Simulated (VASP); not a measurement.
# TiC (P4mm) in VASP: single point with PBE

Aim: the single point of TiC with PBE.

Everything below comes from runs of VASP 6.6.1. Logs are shortened: lines on timing, memory, paths and dates and some standing lists are left out, and cuts for length are marked.

## 1. The cell of the first run

It takes space group P4mm (No. 99, tetragonal). Conventional cell: a = 4.333 Å, b = 4.333 Å, c = 4.333 Å, α = 90.00°, β = 90.00°, γ = 90.00°. Ti (site symmetry 2mm) has 6 C at 2.17 Å within 2.9 Å. Ti (site symmetry 4mm) has 6 C at 2.01 to 2.33 Å within 2.7 Å. Ti (site symmetry 4mm) has 6 C at 2.17 Å within 2.9 Å. C (site symmetry 4mm) has 6 Ti at 2.01 to 2.33 Å within 2.7 Å. C (site symmetry 4mm) has 6 Ti at 2.17 Å within 2.9 Å. Within 3.2 Å of C (site symmetry 2mm) lie 6 Ti at 2.17 Å and 12 C at 2.95 to 3.18 Å.

## 2. Single point, PBE (atom 5 (C) moved +0.160 Å along Cartesian [0 0 1])

INCAR reads:

```
  ALGO = Normal
  EDIFF = 1E-6
  ENCUT = 520
  GGA = PE
  ISIF = 2
  ISMEAR = 0
  LASPH = T
  LCHARG = F
  LREAL = F
  LWAVE = F
  NBANDS = 42
  NELM = 100
  PREC = Accurate
  SIGMA = 0.15
```

KPOINTS reads:

```
k-points
0
Gamma
  14 14 14
```

POSCAR reads:

```
TiC
1.0
    4.3329230482      0.0000000000      0.0000000000
    0.0000000000     -4.3329230482      0.0000000000
    0.0000000000      0.0000000000     -4.3329230482
Ti C
4 4
Direct
    0.0000000000      1.0000000000      1.0000000000
    0.5000000000      0.5000000000      1.0000000000
    0.5000000000      1.0000000000      0.5000000000
    0.0000000000      0.5000000000      0.5000000000
    0.5000000000      0.0000000000     -0.0369265732
    0.0000000000      0.5000000000      0.0000000000
    0.0000000000      0.0000000000      0.5000000000
    0.5000000000      0.5000000000      0.5000000000
```

Potentials or basis: VASP PAW PBE potentials, release 64 (Ti_sv, C).

Command:

```bash
cat potpaw_PBE.64/Ti_sv/POTCAR potpaw_PBE.64/C/POTCAR > POTCAR
mpirun -np 1 vasp_std > vasp.out
```

OUTCAR:

```text
EDIFF = 1E-6
   ENCUT = 520
   GGA = PE
   ISIF = 2
   ISMEAR = 0
   LASPH = T
   LREAL = F
   NELM = 100
   PREC = Accurate

 ion  position               nearest neighbor table
   1  0.000  0.000  0.000-   6 2.17   7 2.17   7 2.17   6 2.17   5 2.17   5 2.17
   2  0.500  0.500  0.000-   6 2.17   8 2.17   8 2.17   6 2.17   5 2.17   5 2.17
   3  0.500  0.000  0.500-   5 2.01   7 2.17   8 2.17   8 2.17   7 2.17   5 2.33
   4  0.000  0.500  0.500-   6 2.17   7 2.17   8 2.17   6 2.17   7 2.17   8 2.17
   5  0.500  0.000  0.963-   3 2.01   2 2.17   1 2.17   2 2.17   1 2.17   3 2.33
   6  0.000  0.500  0.000-   1 2.17   2 2.17   4 2.17   4 2.17   1 2.17   2 2.17
   7  0.000  0.000  0.500-   1 2.17   3 2.17   4 2.17   1 2.17   4 2.17   3 2.17
   8  0.500  0.500  0.500-   2 2.17   3 2.17   4 2.17   2 2.17   3 2.17   4 2.17

  LATTYP: Found a simple cubic cell.
 ALAT       =     4.3329230482

  Lattice vectors:

 A1 = (   4.3329230482,   0.0000000000,   0.0000000000)
 A2 = (   0.0000000000,  -4.3329230482,   0.0000000000)
 A3 = (   0.0000000000,   0.0000000000,  -4.3329230482)

Analysis of symmetry for initial positions (statically):
=====================================================================
 Subroutine PRICEL returns:
 Original cell was already a primitive cell.

 Routine SETGRP: Setting up the symmetry group for a
 simple cubic supercell.

 Subroutine GETGRP returns: Found  8 space group operations
 (whereof  4 operations were pure point group operations)
 out of a pool of 48 trial point group operations.

The static configuration has the point symmetry C_2v.
 The point group associated with its full space group is C_4v.

Analysis of symmetry for dynamics (positions and initial velocities):
=====================================================================
 Subroutine PRICEL returns:
 Original cell was already a primitive cell.

 Routine SETGRP: Setting up the symmetry group for a
 simple cubic supercell.

 Subroutine GETGRP returns: Found  8 space group operations
 (whereof  4 operations were pure point group operations)
 out of a pool of 48 trial point group operations.

The dynamic configuration has the point symmetry C_2v.
 The point group associated with its full space group is C_4v.

 Subroutine INISYM returns: Found  8 space group operations
 (whereof  4 operations are pure point group operations),
 and found     1 'primitive' translations

----------------------------------------------------------------------------------------

                                     Primitive cell

  volume of cell :      81.3473

  direct lattice vectors                    reciprocal lattice vectors
     4.332923048  0.000000000  0.000000000     0.230791082  0.000000000  0.000000000
     0.000000000 -4.332923048  0.000000000     0.000000000 -0.230791082  0.000000000
     0.000000000  0.000000000 -4.332923048     0.000000000  0.000000000 -0.230791082

  length of vectors
     4.332923048  4.332923048  4.332923048     0.230791082  0.230791082  0.230791082

  position of ions in fractional coordinates (direct lattice)
     0.000000000  0.000000000  0.000000000
     0.500000000  0.500000000  0.000000000
     0.500000000  0.000000000  0.500000000
     0.000000000  0.500000000  0.500000000
     0.500000000  0.000000000  0.963073427
     0.000000000  0.500000000  0.000000000
     0.000000000  0.000000000  0.500000000
     0.500000000  0.500000000  0.500000000

  ion indices of the primitive-cell ions
   primitive index   ion index
                 1           1
                 2           2
                 3           3
                 4           4
                 5           5
                 6           6
                 7           7
                 8           8

----------------------------------------------------------------------------------------

 KPOINTS: k-points

Automatic generation of k-mesh.
 Grid dimensions read from file:
 generate k-points for:   14   14   14

 Generating k-lattice:

  Cartesian coordinates                     Fractional coordinates (reciprocal lattice)
     0.016485077  0.000000000  0.000000000     0.071428571  0.000000000  0.000000000
     0.000000000 -0.016485077  0.000000000     0.000000000  0.071428571  0.000000000
     0.000000000  0.000000000 -0.016485077     0.000000000  0.000000000  0.071428571

  Length of vectors
     0.016485077  0.016485077  0.016485077

  Shift w.r.t. Gamma in fractional coordinates (k-lattice)
     0.000000000  0.000000000  0.000000000

 Subroutine IBZKPT returns following result:
 ===========================================

 Found    288 irreducible k-points:

 Following reciprocal coordinates:
            Coordinates               Weight
  0.000000  0.000000  0.000000      1.000000
  0.071429  0.000000  0.000000      4.000000
  0.000000  0.000000  0.071429      2.000000
  0.142857  0.000000  0.000000      4.000000
  0.000000  0.000000  0.142857      2.000000
  0.214286  0.000000  0.000000      4.000000
[... 16 lines left out ...]
  0.071429  0.000000  0.214286      8.000000
  0.285714  0.071429  0.000000      8.000000
 [... further k-points ...]
   k-points           NKPTS =    288   k-points in BZ     NKDIM =    288   number of bands    NBANDS=     42
   number of dos      NEDOS =    301   number of ions     NIONS =      8
   total plane-waves  NPLWV =  32768
   dimension x,y,z NGX =    32 NGY =   32 NGZ =   32
   dimension x,y,z NGXF=    64 NGYF=   64 NGZF=   64
   ions per type =               4   4
   NGX,Y,Z   is equivalent  to a cutoff of  12.28, 12.28, 12.28 a.u.
   NGXF,Y,Z  is equivalent  to a cutoff of  24.56, 24.56, 24.56 a.u.
 SYSTEM =  unknown system
   PREC   = accura    normal or accurate (medium, high low for compatibility)
   ISTART =      0    job   : 0-new  1-cont  2-samecut
   ICHARG =      2    charge: 1-file 2-atom 10-const
   ISPIN  =      1    spin polarized calculation?
   LNONCOLLINEAR =      F non collinear calculations
   LSORBIT =      F    spin-orbit coupling
   LASPH  =      T    aspherical Exc in radial PAW
   ENCUT  =  520.0 eV  38.22 Ry    6.18 a.u.   8.06  8.06  8.06*2*pi/ulx,y,z
   NELM   =    100;   NELMIN=  2; NELMDL= -5     # of ELM steps
   EDIFF  = 0.1E-05   stopping-criterion for ELM
   LREAL  =      F    real-space projection
   EDIFFG = 0.1E-04   stopping-criterion for IOM
   NSW    =      0    number of steps for IOM
   IBRION =     -1    ionic relax: 0-MD 1-quasi-New 2-CG
   NFREE  =      0    steps in history (QN), initial steepest desc. (CG)
   ISIF   =      2    stress and relaxation
   ISYM   =      2    0-nonsym 1-usesym 2-fastsym
   POTIM  = 0.5000    time-step for ionic-motion
   TEBEG  =    0.0;   TEEND  =   0.0 temperature during run
   PSTRESS=    0.0 pullay stress
   NELECT =      64.0000    total number of electrons
   NUPDOWN=      -1.0000    fix difference up-down
   EMIN   =  10.00;   EMAX   =-10.00  energy-range for DOS
   EFERMI =   0.00;   METHOD = LEGACY
   ISMEAR =     0;   SIGMA  =   0.15  broadening in eV -4-tet -1-fermi 0-gaus
   EFERMI_NEDOS =   21; number of points for ismear=-14 and -15
   IALGO  =     38    algorithm
   IMIX   =      4    mixing-type and parameters
     AMIX     =   0.40;   BMIX     =  1.00
     AMIX_MAG =   1.60;   BMIX_MAG =  1.00
  volume/ion in A,a.u.               =      10.17        68.62
  Fermi-wavevector in a.u.,A,eV,Ry     =   1.511311  2.855964 31.076536  2.284061
  Thomas-Fermi vector in A             =   2.621385
   LORBIT       =      0    0 simple, 1 ext, 2 COOP (PROOUT), +10 PAW based schemes
   GGA     = PE    functional components
   LHFCALC =     F    Hartree Fock is set to
   AEXX    =    0.0000 exact exchange contribution
   IVDW    =     0    specifies the selected vdW correction
   LEPSILON=     F    determine dielectric tensor
   LRPA    =     F    only Hartree local field effects (RPA)
 non-spin polarized calculation
 Gauss-broadening in eV      SIGMA  =   0.15
  energy-cutoff  :      520.00
  volume of cell :       81.35
 maximum number of plane-waves:      2272
   NGX = 17   NGY = 17   NGZ = 17

 number of electron      64.0000027 magnetization

 Free energy of the ion-electron system (eV)
  ---------------------------------------------------
  ext. energy  EPLUGINS =         0.00000000
  ---------------------------------------------------
  free energy    TOTEN  =       -74.68542196 eV

  energy without entropy =      -74.67203376  energy(sigma->0) =      -74.67872786

 E-fermi :   9.4001     XC(G=0): -12.6892

 val. band max:        9.3945878434   @ k =   0.0714   0.0714   0.3571
 cond. band min:       9.4007696642   @ k =   0.1429   0.0714   0.0000
 fundamental gap:      0.0061818208
 Fermi energy:         9.4001370265

 k-point     1 :       0.0000    0.0000    0.0000
  band No.  band energies     occupation
      1     -47.1915      2.00000
      2     -47.1125      2.00000
      3     -47.0927      2.00000
      4     -47.0540      2.00000
      5     -23.6472      2.00000
      6     -23.6468      2.00000
[... 34 lines left out ...]
     41      12.1021      0.00000
     42      12.1195      0.00000

 k-point     2 :       0.0714    0.0000    0.0000
  band No.  band energies     occupation
      1     -47.1904      2.00000
      2     -47.1131      2.00000
      3     -47.0929      2.00000
      4     -47.0544      2.00000
      5     -23.6441      2.00000
      6     -23.6435      2.00000
[... 34 lines left out ...]
     41      12.1583      0.00000
     42      12.2977      0.00000

 k-point     3 :       0.0000    0.0000    0.0714
  band No.  band energies     occupation
      1     -47.1904      2.00000
      2     -47.1125      2.00000
      3     -47.0936      2.00000
      4     -47.0542      2.00000
      5     -23.6435      2.00000
      6     -23.6435      2.00000
[... 897 lines left out ...]
      4     -47.0561      2.00000
      5     -23.6161      2.00000
      6     -23.6154      2.00000
[... 34 lines left out ...]
     41      12.8159      0.00000
     42      12.8551      0.00000

 k-point    24 :       0.2857    0.0714    0.0000
  band No.  band energies     occupation
      1     -47.1737      2.00000
      2     -47.1236      2.00000
      3     -47.0945      2.00000
      4     -47.0590      2.00000
      5     -23.5981      2.00000
      6     -23.5943      2.00000
[... 34 lines left out ...]
     41      12.7464      0.00000
     42      12.8112      0.00000

 [... further k-points ...]

------------------------ aborting loop because EDIFF is reached ----------------------------------------

  FORCE on cell =-STRESS in cart. coord.  units (eV):
  Direction    XX          YY          ZZ          XY          YZ          ZX
  --------------------------------------------------------------------------------------
  -------------------------------------------------------------------------------------
  Total        0.2336688      0.2336688      1.0671317      0.0000000      0.0000000      0.0000000
  in kB        4.6022307      4.6022307     21.0177236      0.0000000      0.0000000      0.0000000
  external PRESSURE =      10.0740617 kB  Pullay stress =       0.0000000 kB

 VOLUME and BASIS-vectors are now :
 -----------------------------------------------------------------------------
  energy-cutoff  :      520.00
  volume of cell :       81.35
      direct lattice vectors                 reciprocal lattice vectors
     4.332923048  0.000000000  0.000000000     0.230791082  0.000000000  0.000000000
     0.000000000 -4.332923048  0.000000000     0.000000000 -0.230791082  0.000000000
     0.000000000  0.000000000 -4.332923048     0.000000000  0.000000000 -0.230791082

 POSITION                                       TOTAL-FORCE (eV/Angst)
 -----------------------------------------------------------------------------------
      0.00000      0.00000      0.00000         0.000000      0.000000      0.366930
      2.16646     -2.16646      0.00000         0.000000      0.000000      0.366930
      2.16646      0.00000     -2.16646         0.000000      0.000000      0.611733
      0.00000     -2.16646     -2.16646         0.000000      0.000000      0.240297
      2.16646      0.00000     -4.17292         0.000000      0.000000     -2.043745
      0.00000     -2.16646      0.00000         0.000000      0.000000     -0.038037
      0.00000      0.00000     -2.16646         0.000000      0.000000      0.247946
      2.16646     -2.16646     -2.16646         0.000000      0.000000      0.247946
 -----------------------------------------------------------------------------------
    total drift:                                0.000000      0.000000     -0.000092

  FREE ENERGIE OF THE ION-ELECTRON SYSTEM (eV)
  ---------------------------------------------------
  free  energy   TOTEN  =       -74.6854219595 eV

  energy  without entropy=      -74.6720337608  energy(sigma->0) =      -74.67872786
```

Wall time 7.7 min (1 thread of Intel Xeon Platinum 8488C (Sapphire Rapids), shared host); peak memory 0.74 GiB.

What came out:

| Property | Result |
| --- | --- |
| Free energy | -74.6854 eV |
| Pressure | 1.0 GPa |
| Largest force | 2.044 eV/Å |
| Band gap on the k mesh | zero (bands 32 and 33 overlap by 0.68 eV) |

Forces on the atoms (eV/Å):
```
Ti   0.000  0.000  0.367
Ti   0.000  0.000  0.367
Ti   0.000  0.000  0.612
Ti   0.000  0.000  0.240
C    0.000  0.000 -2.044
C    0.000  0.000 -0.038
C    0.000  0.000  0.248
C    0.000  0.000  0.248
```

Caveat: the cell differs from its parent crystal (atom 5 (C) moved +0.160 Å along Cartesian [0 0 1]); forces of over 1 eV/Å act on the atoms, so gaps and moduli don't describe the material at rest.
